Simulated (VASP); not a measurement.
Runs of VASP 6.6.1 on AlAs. The structure is that of space group F-43m (No. 216), or close to it. The cells are those of the table. 

```csv
cell,gap on the mesh (eV),pressure (GPa)
"a = 4.203 Å, angles 60.0°, 2 atoms",0.89,-7.3
"a = 3.853, b = 3.853, c = 3.803 Å, angles 60.4, 60.4, 59.1°, 2 atoms",(b),13.4
"a = 3.953, b = 3.953, c = 4.003 Å, angles 59.6, 59.6, 60.8°, 2 atoms",(a),2.8
"a = 4.053, b = 4.053, c = 4.003 Å, angles 60.4, 60.4, 59.2°, 2 atoms",1.28,(c)
"a = 4.004, b = 4.004, c = 3.903 Å, angles 60.8, 60.8, 58.3°, 2 atoms",1.10,2.8
"a = 3.953, b = 3.953, c = 3.903 Å, angles 60.4, 60.4, 59.2°, 2 atoms",1.14,5.1
"a = 3.803 Å, angles 60.0°, 2 atoms",(d),16.9
"a = 4.103 Å, angles 60.0°, 2 atoms",1.41,-4.0
```

Alike in all rows: task single point; level PBEsol; potentials or basis VASP PAW PBE potentials, release 64 (Al, As); no spin polarisation; k mesh 8 × 8 × 8; cutoff (eV) 500; smearing gaussian 0.05 eV.

**Question.** Estimate the missing entries.

**Answer.** (a) 1.11; (b) 0.98; (c) -1.0; (d) 1.01.

Caveats: the PAW data sets were made with another functional, which shifts forces and pressure a little.

A k mesh can miss the band edges, and the runs leave out spin-orbit coupling on As.

Time and hardware: 8 timed runs behind this (PBEsol single point; inputs of 2 atoms) took 6.5 to 16 s of wall time each (median 12 s), on one MPI rank of AMD EPYC 9R45 (Zen 5). Launch command: `mpirun -np 1 vasp_std > vasp.out`. The hosts were shared with other jobs, which can slow a run.
